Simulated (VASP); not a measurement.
# CdS in VASP: a series of runs

Runs on CdS. Level: r2SCAN. Tasks: single point.

All numbers are computed with VASP 6.6.1; they aren't measurements. Logs are shortened: lines on timing, memory, paths and dates and some standing lists are left out, and cuts for length are marked.

### Step 1. The cell of the first run

Symmetry: P6_3mc, No. 186, hexagonal system. The conventional cell has a = 4.373 Å, b = 4.373 Å, c = 6.423 Å, α = 90.00°, β = 90.00°, γ = 120.00°. Cd (site symmetry 3m) has 4 S at 2.57 to 2.60 Å within 3.4 Å. S (site symmetry 3m) has 4 Cd at 2.57 to 2.60 Å within 3.4 Å.

### Step 2. Single point, r2SCAN (epitaxial xy strain +5.0%)

The input, POSCAR:

```
CdS
1.0
    4.3728313251      0.0000000000      0.0000000000
   -2.1864156626      3.7869830140      0.0000000000
    0.0000000000      0.0000000000      6.4234418004
Cd S
2 2
Direct
    0.3333333333      0.6666666667     -0.0129208832
    0.6666666667      0.3333333333      0.4870791168
    0.3333333333      0.6666666667      0.3879208832
    0.6666666667      0.3333333333      0.8879208832
```

The input, INCAR.step1:

```
SYSTEM = CdS
ALGO = Normal ; EDIFF = 1E-4
ENCUT = 520 ; GGA = PE
ISMEAR = 0 ; LASPH = .TRUE.
LCHARG = .FALSE. ; LREAL = .FALSE.
LWAVE = .TRUE. ; NBANDS = 26
NELM = 60 ; PREC = Accurate
SIGMA = 0.01
```

The input, INCAR.step2:

```
SYSTEM = CdS
ALGO = Normal ; EDIFF = 1E-7
ENCUT = 520 ; ISIF = 2
ISMEAR = 0 ; ISTART = 1
LASPH = .TRUE. ; LCHARG = .FALSE.
LMIXTAU = .TRUE. ; LREAL = .FALSE.
LWAVE = .FALSE. ; METAGGA = R2SCAN
NBANDS = 26 ; NELM = 60
PREC = Accurate ; SIGMA = 0.01
```

The input, KPOINTS:

```
k-points
0
G
  12 12 4
  0 0 0
```

Potentials or basis: VASP PAW PBE potentials, release 64 (Cd, S).

The run is started by

```sh
$ cat potpaw_PBE.64/Cd/POTCAR potpaw_PBE.64/S/POTCAR > POTCAR
$ cp INCAR.step1 INCAR
$ mpirun -np 1 vasp_std > vasp.out
$ cp INCAR.step2 INCAR
$ mpirun -np 1 vasp_std > vasp.out
```

OUTCAR:

```text
SYSTEM = CdS
   EDIFF = 1E-7
   ENCUT = 520
   ISIF = 2
   ISMEAR = 0
   ISTART = 1
   LASPH = .TRUE.
   LREAL = .FALSE.
   METAGGA = R2SCAN
   NELM = 60
   PREC = Accurate

 ion  position               nearest neighbor table
   1  0.333  0.667  0.987-   3 2.57   4 2.60   4 2.60   4 2.60
   2  0.667  0.333  0.487-   4 2.57   3 2.60   3 2.60   3 2.60
   3  0.333  0.667  0.388-   1 2.57   2 2.60   2 2.60   2 2.60
   4  0.667  0.333  0.888-   2 2.57   1 2.60   1 2.60   1 2.60

  LATTYP: Found a hexagonal cell.
 ALAT       =     4.3728313251
 C/A-ratio  =     1.4689434197

  Lattice vectors:

 A1 = (   4.3728313251,   0.0000000000,   0.0000000000)
 A2 = (  -2.1864156626,   3.7869830140,   0.0000000000)
 A3 = (   0.0000000000,   0.0000000000,   6.4234418004)

Analysis of symmetry for initial positions (statically):
=====================================================================
 Subroutine PRICEL returns:
 Original cell was already a primitive cell.

 Routine SETGRP: Setting up the symmetry group for a
 hexagonal supercell.

 Subroutine GETGRP returns: Found 12 space group operations
 (whereof  6 operations were pure point group operations)
 out of a pool of 24 trial point group operations.

The static configuration has the point symmetry C_3v.
 The point group associated with its full space group is C_6v.

Analysis of symmetry for dynamics (positions and initial velocities):
=====================================================================
 Subroutine PRICEL returns:
 Original cell was already a primitive cell.

 Routine SETGRP: Setting up the symmetry group for a
 hexagonal supercell.

 Subroutine GETGRP returns: Found 12 space group operations
 (whereof  6 operations were pure point group operations)
 out of a pool of 24 trial point group operations.

The dynamic configuration has the point symmetry C_3v.
 The point group associated with its full space group is C_6v.

 Subroutine INISYM returns: Found 12 space group operations
 (whereof  6 operations are pure point group operations),
 and found     1 'primitive' translations

----------------------------------------------------------------------------------------

                                     Primitive cell

[... 90 lines left out ...]
   LSORBIT =      F    spin-orbit coupling
   LASPH  =      T    aspherical Exc in radial PAW
   ENCUT  =  520.0 eV  38.22 Ry    6.18 a.u.   8.13  8.13 11.94*2*pi/ulx,y,z
   NELM   =     60;   NELMIN=  2; NELMDL=  0     # of ELM steps
   EDIFF  = 0.1E-06   stopping-criterion for ELM
   LREAL  =      F    real-space projection
   EDIFFG = 0.1E-05   stopping-criterion for IOM
   NSW    =      0    number of steps for IOM
   IBRION =     -1    ionic relax: 0-MD 1-quasi-New 2-CG
   NFREE  =      0    steps in history (QN), initial steepest desc. (CG)
   ISIF   =      2    stress and relaxation
   ISYM   =      2    0-nonsym 1-usesym 2-fastsym
   POTIM  = 0.5000    time-step for ionic-motion
   TEBEG  =    0.0;   TEEND  =   0.0 temperature during run
   PSTRESS=    0.0 pullay stress
   NELECT =      36.0000    total number of electrons
   NUPDOWN=      -1.0000    fix difference up-down
   EMIN   =  10.00;   EMAX   =-10.00  energy-range for DOS
   EFERMI =   0.00;   METHOD = LEGACY
   ISMEAR =     0;   SIGMA  =   0.01  broadening in eV -4-tet -1-fermi 0-gaus
   EFERMI_NEDOS =   21; number of points for ismear=-14 and -15
   IALGO  =     38    algorithm
   IMIX   =      4    mixing-type and parameters
     AMIX     =   0.40;   BMIX     =  1.00
     AMIX_MAG =   1.60;   BMIX_MAG =  1.00
  volume/ion in A,a.u.               =      26.59       179.46
  Fermi-wavevector in a.u.,A,eV,Ry     =   1.140865  2.155923 17.708984  1.301574
  Thomas-Fermi vector in A             =   2.277567
   LORBIT       =      0    0 simple, 1 ext, 2 COOP (PROOUT), +10 PAW based schemes
   METAGGA = R2SCAN    functional components
   LHFCALC =     F    Hartree Fock is set to
   AEXX    =    0.0000 exact exchange contribution
   IVDW    =     0    specifies the selected vdW correction
   LEPSILON=     F    determine dielectric tensor
   LRPA    =     F    only Hartree local field effects (RPA)
 non-spin polarized calculation
 Gauss-broadening in eV      SIGMA  =   0.01
  energy-cutoff  :      520.00
  volume of cell :      106.37
 maximum number of plane-waves:      2909
 NGX is ok and might be reduce to    36

 number of electron      36.0000007 magnetization

 Free energy of the ion-electron system (eV)
  ---------------------------------------------------
  ext. energy  EPLUGINS =         0.00000000
  ---------------------------------------------------
  free energy    TOTEN  =       -59.25269114 eV

  energy without entropy =      -59.25269114  energy(sigma->0) =      -59.25269114

 E-fermi :   0.6163     XC(G=0):  -9.3856

 val. band max:        0.5396697911   @ k =   0.0000   0.0000   0.0000
 cond. band min:       1.9672212165   @ k =   0.0000   0.0000   0.0000
 fundamental gap:      1.4275514254
 Fermi energy:         0.6162547471

 k-point     1 :       0.0000    0.0000    0.0000
  band No.  band energies     occupation
      1     -11.9565      2.00000
      2     -11.5142      2.00000
      3      -7.2344      2.00000
      4      -7.2344      2.00000
      5      -7.1912      2.00000
      6      -7.1688      2.00000
[... 685 lines left out ...]
     25       8.8822      0.00000
     26       9.7648      0.00000

 [... further k-points ...]

------------------------ aborting loop because EDIFF is reached ----------------------------------------

  FORCE on cell =-STRESS in cart. coord.  units (eV):
  Direction    XX          YY          ZZ          XY          YZ          ZX
  --------------------------------------------------------------------------------------
  -------------------------------------------------------------------------------------
  Total       -2.6029295     -2.6029295      0.1839133      0.0000000      0.0000000      0.0000000
  in kB      -39.2056906    -39.2056906      2.7701284      0.0000000      0.0000000      0.0000000
  external PRESSURE =     -25.2137509 kB  Pullay stress =       0.0000000 kB

 VOLUME and BASIS-vectors are now :
 -----------------------------------------------------------------------------
  energy-cutoff  :      520.00
  volume of cell :      106.37
      direct lattice vectors                 reciprocal lattice vectors
     4.372831325  0.000000000  0.000000000     0.228684787  0.132031223  0.000000000
    -2.186415663  3.786983014  0.000000000     0.000000000  0.264062447  0.000000000
     0.000000000  0.000000000  6.423441800     0.000000000  0.000000000  0.155679779

 POSITION                                       TOTAL-FORCE (eV/Angst)
 -----------------------------------------------------------------------------------
     -0.00000      2.52466      6.34045        -0.000000      0.000000     -0.006782
      2.18642      1.26233      3.12872         0.000000     -0.000000     -0.006782
     -0.00000      2.52466      2.49179         0.000000     -0.000000      0.006782
      2.18642      1.26233      5.70351        -0.000000      0.000000      0.006782
 -----------------------------------------------------------------------------------
    total drift:                               -0.000000     -0.000000     -0.000922

  FREE ENERGIE OF THE ION-ELECTRON SYSTEM (eV)
  ---------------------------------------------------
  free  energy   TOTEN  =       -59.2526911415 eV

  energy  without entropy=      -59.2526911415  energy(sigma->0) =      -59.25269114
```

Wall time 6.9 min (1 thread of AMD EPYC 9R45 (Zen 5), shared host); peak memory 0.3 GiB.

What came out:

```
Free energy            : -59.2527 eV
Pressure               : -2.5 GPa
Largest force          : 0.007 eV/Å
Band gap on the k mesh : 1.43 eV
```

Forces in eV/Å, atoms in the order of the input:
```
Cd   0.000  0.000 -0.007
Cd   0.000  0.000 -0.007
S    0.000  0.000  0.007
S    0.000  0.000  0.007
```

Stress tensor (GPa, compression positive):
```
-3.92  0.00  0.00
 0.00 -3.92  0.00
 0.00  0.00  0.28
```

Caveat: the cell differs from its parent crystal (epitaxial xy strain +5.0%); the PAW data sets were made with another functional, which shifts forces and pressure a little. A k mesh can miss the band edges.

### Step 3. Single point, r2SCAN (uniaxial x strain +3.0%)

The input, POSCAR:

```
CdS
1.0
    4.2895392999      0.0000000000      0.0000000000
   -2.1447696499      3.6066504895      0.0000000000
    0.0000000000      0.0000000000      6.7660105241
Cd S
2 2
Direct
    0.3332357612      0.6664715223     -0.0026159542
    0.6667642388      0.3335284777      0.4973840458
    0.3290623413      0.6581246826      0.3776159542
    0.6709376587      0.3418753174      0.8776159542
```

The input, INCAR.step1:

```
SYSTEM = CdS
ALGO = Normal
EDIFF = 1E-4
ENCUT = 520
GGA = PE
ISMEAR = 0
LASPH = .TRUE.
LCHARG = .FALSE.
LREAL = .FALSE.
LWAVE = .TRUE.
NBANDS = 26
NELM = 60
PREC = Accurate
SIGMA = 0.01
```

The input, INCAR.step2:

```
SYSTEM = CdS
ALGO = Normal
EDIFF = 1E-6
ENCUT = 520
ISIF = 2
ISMEAR = 0
ISTART = 1
LASPH = .TRUE.
LCHARG = .TRUE.
LELF = .TRUE.
LMIXTAU = .TRUE.
LREAL = .FALSE.
LVHAR = .TRUE.
LWAVE = .FALSE.
METAGGA = R2SCAN
NBANDS = 26
NELM = 60
PREC = Accurate
SIGMA = 0.01
```

KPOINTS is that of step 2.

Potentials or basis: VASP PAW PBE potentials, release 64 (Cd, S).

The run is started by

```sh
$ cat potpaw_PBE.64/Cd/POTCAR potpaw_PBE.64/S/POTCAR > POTCAR
$ cp INCAR.step1 INCAR
$ mpirun -np 1 vasp_std > vasp.out
$ cp INCAR.step2 INCAR
$ mpirun -np 1 vasp_std > vasp.out
```

Run time: 12 min. Hardware: 1 thread of AMD EPYC 9R45 (Zen 5), shared host; peak memory 0.39 GiB.

Results (log left out):

* Free energy: -59.3647 eV
* Pressure: -1.4 GPa
* Band gap on the k mesh: 1.53 eV

Forces on the atoms (eV/Å):
```
Cd   0.000  0.001 -0.003
Cd   0.000 -0.001 -0.003
S    0.000 -0.001  0.003
S    0.000  0.001  0.003
```

Stress tensor (GPa, compression positive):
```
-2.18  0.00  0.00
 0.00 -1.19  0.00
 0.00  0.00 -0.95
```

Levels at points of the mesh, in eV from the valence-band top:
```tsv
k point	band 14	band 15	band 16	band 17	band 18	band 19	band 20	band 21	band 22	band 23
(0.00, 0.00, 0.00)	-0.84	-0.69	-0.09	-0.03	0.00	1.53	3.03	6.78	7.04	7.44
(0.50, 0.00, 0.00)	-3.39	-2.48	-1.75	-1.22	-0.70	4.14	4.25	5.53	6.69	7.58
(0.00, 0.50, 0.00)	-3.27	-2.47	-1.93	-1.15	-0.83	3.91	3.94	5.37	6.91	7.34
(0.00, 0.00, 0.50)	-2.32	-0.48	-0.48	-0.35	-0.35	3.13	3.13	6.58	6.58	7.16
(0.50, 0.00, 0.50)	-3.98	-1.26	-1.26	-1.20	-1.20	3.88	3.88	5.77	5.77	8.19
(0.00, 0.50, 0.50)	-3.89	-1.41	-1.41	-1.21	-1.21	3.79	3.79	5.68	5.68	8.24
```

Caveat: the cell differs from its parent crystal (uniaxial x strain +3.0%); the PAW data sets were made with another functional, which shifts forces and pressure a little.
